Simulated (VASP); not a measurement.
# WSe2 in VASP: single point with PBEsol+D4

Aim: the single point of WSe2 with PBEsol+D4.

Everything below comes from runs of VASP 6.6.1. Logs are shortened: lines on timing, memory, paths and dates and some standing lists are left out, and cuts for length are marked.

**1. The cell of the first run**

The cell holds a slab with vacuum, 3 atoms: a = 3.189 Å, b = 3.189 Å, c = 24.760 Å, α = 90.00°, β = 90.00°, γ = 120.00°.

**2. Single point, PBEsol+D4**

INCAR

```
SYSTEM = WSe2
ALGO     = Normal         ! electronic algorithm
DIPOL    = 0.5 0.5 0.376
EDIFF    = 1E-6           ! SCF threshold, eV
ENCUT    = 400            ! plane-wave cutoff, eV
GGA      = PS             ! functional
GGA_COMPAT= .False.      
IDIPOL   = 3            
ISIF     = 2              ! what is computed and relaxed
ISMEAR   = 0              ! smearing method
IVDW     = 13             ! dispersion correction
LASPH    = .True.         ! aspherical terms in the spheres
LCHARG   = .True.         ! write CHGCAR
LDIPOL   = .True.       
LELF     = .True.         ! ELF
LREAL    = .False.        ! projectors in reciprocal space
LVACPOTAV= .True.       
LVHAR    = .True.       
LWAVE    = .False.        ! write WAVECAR
NBANDS   = 20             ! bands
NELM     = 120            ! most SCF steps
NELMDL   = -8           
PREC     = Accurate       ! precision mode
SIGMA    = 0.04           ! smearing width, eV
```

KPOINTS

```
k-points
0
Gamma
  12 12 1
  0 0 0
```

POSCAR

```
WSe2
1.0
    3.1894747270      0.0000000000      0.0000000000
   -1.5947373635      2.7621661383      0.0000000000
    0.0000000000      0.0000000000     24.7600000000
Se W
2 1
Direct
    0.6666666667      0.3333333333      0.3073596278
    0.6666666667      0.3333333333      0.4448091302
    0.3333333333      0.6666666667      0.3760566592
```

Potentials or basis: VASP PAW PBE potentials, release 64 (Se, W_sv).

Run with:

```console
$ cat potpaw_PBE.64/Se/POTCAR potpaw_PBE.64/W_sv/POTCAR > POTCAR
$ mpirun -np 1 vasp_std > vasp.out
```

OUTCAR:

```text
SYSTEM = WSe2
   EDIFF = 1E-6
   ENCUT = 400
   GGA = PS
   ISIF = 2
   ISMEAR = 0
   IVDW = 13
   LASPH = .True.
   LREAL = .False.
   NELM = 120
   NELMDL = -8
   PREC = Accurate

 ion  position               nearest neighbor table
   1  0.667  0.333  0.307-   3 2.51   3 2.51   3 2.51
   2  0.667  0.333  0.445-   3 2.51   3 2.51   3 2.51
   3  0.333  0.667  0.376-   1 2.51   1 2.51   1 2.51   2 2.51   2 2.51   2 2.51

  LATTYP: Found a hexagonal cell.
 ALAT       =     3.1894747270
 C/A-ratio  =     7.7630337655

  Lattice vectors:

 A1 = (   3.1894747270,   0.0000000000,   0.0000000000)
 A2 = (  -1.5947373635,   2.7621661383,   0.0000000000)
 A3 = (   0.0000000000,   0.0000000000,  24.7600000000)

Analysis of symmetry for initial positions (statically):
=====================================================================
 Subroutine PRICEL returns:
 Original cell was already a primitive cell.

 Routine SETGRP: Setting up the symmetry group for a
 hexagonal supercell.

 Subroutine GETGRP returns: Found  6 space group operations
 (whereof  6 operations were pure point group operations)
 out of a pool of 24 trial point group operations.

The static configuration has the point symmetry C_3v.

Analysis of symmetry for dynamics (positions and initial velocities):
=====================================================================
 Subroutine PRICEL returns:
 Original cell was already a primitive cell.

 Routine SETGRP: Setting up the symmetry group for a
 hexagonal supercell.

 Subroutine GETGRP returns: Found  6 space group operations
 (whereof  6 operations were pure point group operations)
 out of a pool of 24 trial point group operations.

The dynamic configuration has the point symmetry C_3v.

 Subroutine INISYM returns: Found  6 space group operations
 (whereof  6 operations are pure point group operations),
 and found     1 'primitive' translations

----------------------------------------------------------------------------------------

                                     Primitive cell

  volume of cell :     218.1321

  direct lattice vectors                    reciprocal lattice vectors
     3.189474727  0.000000000  0.000000000     0.313531251  0.181017352  0.000000000
    -1.594737363  2.762166138  0.000000000     0.000000000  0.362034704  0.000000000
     0.000000000  0.000000000 24.760000000     0.000000000  0.000000000  0.040387722

  length of vectors
     3.189474727  3.189474727 24.760000000     0.362034704  0.362034704  0.040387722

  position of ions in fractional coordinates (direct lattice)
     0.666666667  0.333333333  0.307359628
     0.666666667  0.333333333  0.444809130
     0.333333333  0.666666667  0.376056659

  ion indices of the primitive-cell ions
   primitive index   ion index
                 1           1
                 2           2
                 3           3

----------------------------------------------------------------------------------------

 KPOINTS: k-points

Automatic generation of k-mesh.
 Grid dimensions read from file:
 generate k-points for:   12   12    1

 Generating k-lattice:

  Cartesian coordinates                     Fractional coordinates (reciprocal lattice)
     0.026127604  0.015084779  0.000000000     0.083333333  0.000000000  0.000000000
     0.000000000  0.030169559  0.000000000     0.000000000  0.083333333  0.000000000
     0.000000000  0.000000000  0.040387722     0.000000000  0.000000000  1.000000000

  Length of vectors
     0.030169559  0.030169559  0.040387722

  Shift w.r.t. Gamma in fractional coordinates (k-lattice)
     0.000000000  0.000000000  0.000000000

 Subroutine IBZKPT returns following result:
 ===========================================

 Found     19 irreducible k-points:

 Following reciprocal coordinates:
            Coordinates               Weight
  0.000000  0.000000  0.000000      1.000000
  0.083333  0.000000  0.000000      6.000000
  0.166667  0.000000  0.000000      6.000000
  0.250000  0.000000  0.000000      6.000000
  0.333333  0.000000  0.000000      6.000000
  0.416667  0.000000  0.000000      6.000000
[... 11 lines left out ...]
  0.333333  0.250000  0.000000     12.000000
  0.333333  0.333333  0.000000      2.000000
   k-points           NKPTS =     19   k-points in BZ     NKDIM =     19   number of bands    NBANDS=     20
   number of dos      NEDOS =    301   number of ions     NIONS =      3
   total plane-waves  NPLWV =  93312
   dimension x,y,z NGX =    24 NGY =   24 NGZ =  162
   dimension x,y,z NGXF=    48 NGYF=   48 NGZF=  324
   ions per type =               2   1
   NGX,Y,Z   is equivalent  to a cutoff of  12.51, 12.51, 10.88 a.u.
   NGXF,Y,Z  is equivalent  to a cutoff of  25.02, 25.02, 21.75 a.u.
 SYSTEM =  WSe2
   PREC   = accura    normal or accurate (medium, high low for compatibility)
   ISTART =      0    job   : 0-new  1-cont  2-samecut
   ICHARG =      2    charge: 1-file 2-atom 10-const
   ISPIN  =      1    spin polarized calculation?
   LNONCOLLINEAR =      F non collinear calculations
   LSORBIT =      F    spin-orbit coupling
   LASPH  =      T    aspherical Exc in radial PAW
   ENCUT  =  400.0 eV  29.40 Ry    5.42 a.u.   5.20  5.20 40.38*2*pi/ulx,y,z
   NELM   =    120;   NELMIN=  2; NELMDL= -8     # of ELM steps
   EDIFF  = 0.1E-05   stopping-criterion for ELM
   LREAL  =      F    real-space projection
   EDIFFG = 0.1E-04   stopping-criterion for IOM
   NSW    =      0    number of steps for IOM
   IBRION =     -1    ionic relax: 0-MD 1-quasi-New 2-CG
   NFREE  =      0    steps in history (QN), initial steepest desc. (CG)
   ISIF   =      2    stress and relaxation
   ISYM   =      2    0-nonsym 1-usesym 2-fastsym
   POTIM  = 0.5000    time-step for ionic-motion
   TEBEG  =    0.0;   TEEND  =   0.0 temperature during run
   PSTRESS=    0.0 pullay stress
   NELECT =      26.0000    total number of electrons
   NUPDOWN=      -1.0000    fix difference up-down
   EMIN   =  10.00;   EMAX   =-10.00  energy-range for DOS
   EFERMI =   0.00;   METHOD = LEGACY
   ISMEAR =     0;   SIGMA  =   0.04  broadening in eV -4-tet -1-fermi 0-gaus
   EFERMI_NEDOS =   21; number of points for ismear=-14 and -15
   IALGO  =     38    algorithm
   IMIX   =      4    mixing-type and parameters
     AMIX     =   0.40;   BMIX     =  1.00
     AMIX_MAG =   1.60;   BMIX_MAG =  1.00
  volume/ion in A,a.u.               =      72.71       490.68
  Fermi-wavevector in a.u.,A,eV,Ry     =   0.805674  1.522503  8.831688  0.649111
  Thomas-Fermi vector in A             =   1.913963
   LORBIT       =      0    0 simple, 1 ext, 2 COOP (PROOUT), +10 PAW based schemes
   GGA     = PS    functional components
   LHFCALC =     F    Hartree Fock is set to
   AEXX    =    0.0000 exact exchange contribution
   IVDW    =    13    specifies the selected vdW correction
   LEPSILON=     F    determine dielectric tensor
   LRPA    =     F    only Hartree local field effects (RPA)
 non-spin polarized calculation
 Gauss-broadening in eV      SIGMA  =   0.04
  energy-cutoff  :      400.00
  volume of cell :      218.13
 maximum number of plane-waves:      4001
 NGX is ok and might be reduce to    24
   NGX = 11   NGY = 11   NGZ = 81

 dipolmoment           0.000000      0.000000      0.000033 electrons x Angstroem

 number of electron      26.0000001 magnetization

 dipolmoment           0.000000      0.000000     -0.000059 electrons x Angstroem

 Free energy of the ion-electron system (eV)
  ---------------------------------------------------
  ext. energy  EPLUGINS =         0.00000000
  ---------------------------------------------------
  free energy    TOTEN  =       -23.17301766 eV

  energy without entropy =      -23.17301766  energy(sigma->0) =      -23.17301766

 E-fermi :  -1.8106     XC(G=0):  -3.3661

 val. band max:       -2.0228661502   @ k =   0.3333   0.3333   0.0000
 cond. band min:      -0.4692457098   @ k =   0.1667   0.1667   0.0000
 fundamental gap:      1.5536204404
 Fermi energy:        -1.8106011154

 k-point     1 :       0.0000    0.0000    0.0000
  band No.  band energies     occupation
      1     -75.8670      2.00000
      2     -40.1958      2.00000
      3     -39.9535      2.00000
      4     -39.9535      2.00000
      5     -17.1768      2.00000
      6     -15.9028      2.00000
[... 12 lines left out ...]
     19       2.7144      0.00000
     20       3.1514      0.00000

 k-point     2 :       0.0833    0.0000    0.0000
  band No.  band energies     occupation
      1     -75.8659      2.00000
      2     -40.1915      2.00000
      3     -39.9757      2.00000
      4     -39.9586      2.00000
      5     -17.0576      2.00000
      6     -15.8393      2.00000
[... 12 lines left out ...]
     19       2.8645      0.00000
     20       3.3323      0.00000

 k-point     3 :       0.1667    0.0000    0.0000
  band No.  band energies     occupation
      1     -75.8629      2.00000
      2     -40.1799      2.00000
      3     -40.0361      2.00000
      4     -39.9727      2.00000
      5     -16.7144      2.00000
      6     -15.6567      2.00000
[... 12 lines left out ...]
     19       3.2879      0.00000
     20       3.7555      0.00000

 k-point     4 :       0.2500    0.0000    0.0000
  band No.  band energies     occupation
      1     -75.8588      2.00000
      2     -40.1639      2.00000
      3     -40.1176      2.00000
      4     -39.9919      2.00000
      5     -16.1924      2.00000
      6     -15.3814      2.00000
[... 12 lines left out ...]
     19       3.9404      0.00000
     20       4.3917      0.00000

 k-point     5 :       0.3333    0.0000    0.0000
  band No.  band energies     occupation
      1     -75.8547      2.00000
      2     -40.1979      2.00000
      3     -40.1479      2.00000
      4     -40.0110      2.00000
      5     -15.5798      2.00000
      6     -15.0669      2.00000
[... 12 lines left out ...]
     19       4.6618      0.00000
     20       4.8063      0.00000

 k-point     6 :       0.4167    0.0000    0.0000
  band No.  band energies     occupation
      1     -75.8517      2.00000
      2     -40.2560      2.00000
      3     -40.1361      2.00000
      4     -40.0249      2.00000
      5     -15.0369      2.00000
      6     -14.8023      2.00000
[... 12 lines left out ...]
     19       4.9406      0.00000
     20       4.9560      0.00000

 k-point     7 :       0.5000    0.0000    0.0000
  band No.  band energies     occupation
      1     -75.8506      2.00000
      2     -40.2771      2.00000
      3     -40.1318      2.00000
      4     -40.0300      2.00000
      5     -14.8066      2.00000
      6     -14.6959      2.00000
[... 12 lines left out ...]
     19       5.0652      0.00000
     20       5.1597      0.00000
[... 162 lines left out ...]
 k-point    15 :       0.3333    0.1667    0.0000
  band No.  band energies     occupation
      1     -75.8506      2.00000
      2     -40.2366      2.00000
      3     -40.1318      2.00000
      4     -40.0719      2.00000
      5     -14.8496      2.00000
      6     -14.6911      2.00000
[... 12 lines left out ...]
     19       5.6623      0.00000
     20       5.8943      0.00000

 k-point    16 :       0.4167    0.1667    0.0000
  band No.  band energies     occupation
      1     -75.8496      2.00000
      2     -40.2506      2.00000
      3     -40.1281      2.00000
      4     -40.0808      2.00000
      5     -14.6462      2.00000
      6     -14.5928      2.00000
[... 12 lines left out ...]
     19       6.1226      0.00000
     20       6.3794      0.00000

 k-point    17 :       0.2500    0.2500    0.0000
  band No.  band energies     occupation
      1     -75.8506      2.00000
      2     -40.2174      2.00000
      3     -40.1319      2.00000
      4     -40.0916      2.00000
      5     -14.8635      2.00000
      6     -14.6895      2.00000
[... 12 lines left out ...]
     19       5.5528      0.00000
     20       5.9294      0.00000

 k-point    18 :       0.3333    0.2500    0.0000
  band No.  band energies     occupation
      1     -75.8491      2.00000
      2     -40.2211      2.00000
      3     -40.1260      2.00000
      4     -40.1244      2.00000
      5     -14.5533      2.00000
      6     -14.5302      2.00000
[... 12 lines left out ...]
     19       5.3232      0.00000
     20       6.4914      0.00000

 k-point    19 :       0.3333    0.3333    0.0000
  band No.  band energies     occupation
      1     -75.8485      2.00000
      2     -40.1946      2.00000
      3     -40.1644      2.00000
      4     -40.1238      2.00000
      5     -14.4674      2.00000
      6     -14.4407      2.00000
[... 12 lines left out ...]
     19       4.7835      0.00000
     20       6.7008      0.00000

------------------------ aborting loop because EDIFF is reached ----------------------------------------

  DFT-D4 for vdW energy calculation

  Edisp (eV):   -0.60472

  FORCE on cell =-STRESS in cart. coord.  units (eV):
  Direction    XX          YY          ZZ          XY          YZ          ZX
  --------------------------------------------------------------------------------------
  -------------------------------------------------------------------------------------
  Total       1.87219     1.87219     0.21103     0.00000     0.00000     0.00000
  in kB      13.75121    13.75121     1.54998     0.00000     0.00000     0.00000
  external pressure =        9.68 kB  Pullay stress =        0.00 kB

 VOLUME and BASIS-vectors are now :
 -----------------------------------------------------------------------------
  energy-cutoff  :      400.00
  volume of cell :      218.13
      direct lattice vectors                 reciprocal lattice vectors
     3.189474727  0.000000000  0.000000000     0.313531251  0.181017352  0.000000000
    -1.594737363  2.762166138  0.000000000     0.000000000  0.362034704  0.000000000
     0.000000000  0.000000000 24.760000000     0.000000000  0.000000000  0.040387722

 POSITION                                       TOTAL-FORCE (eV/Angst)
 -----------------------------------------------------------------------------------
      1.59474      0.92072      7.61022        -0.000000     -0.000000     -0.079040
      1.59474      0.92072     11.01347         0.000000     -0.000000      0.057551
     -0.00000      1.84144      9.31116        -0.000000      0.000000      0.021490
 -----------------------------------------------------------------------------------
    total drift:                                0.000000     -0.000000     -0.000017

  FREE ENERGIE OF THE ION-ELECTRON SYSTEM (eV)
  ---------------------------------------------------
  free  energy   TOTEN  =       -23.7777356143 eV

  energy  without entropy=      -23.7777356143  energy(sigma->0) =      -23.77773561

 vacuum level on the upper side and lower side of the slab         3.032         3.033
```

Wall time 4 min (1 thread of Intel Xeon 8259CL, shared host); peak memory 0.31 GiB.

Results:

```
Free energy                : -23.7777 eV
Largest force              : 0.079 eV/Å
Band gap on the k mesh     : 1.55 eV (least direct gap 2.05 eV)
Dispersion energy per atom : -0.202 eV
```

Forces in eV/Å, atoms in the order of the input:
```
Se   0.000  0.000 -0.079
Se   0.000  0.000  0.058
W    0.000  0.000  0.021
```

Caveat: the PAW data sets were made with another functional, which shifts forces and pressure a little; spin-orbit coupling is left out, which moves the levels of the heavy elements.
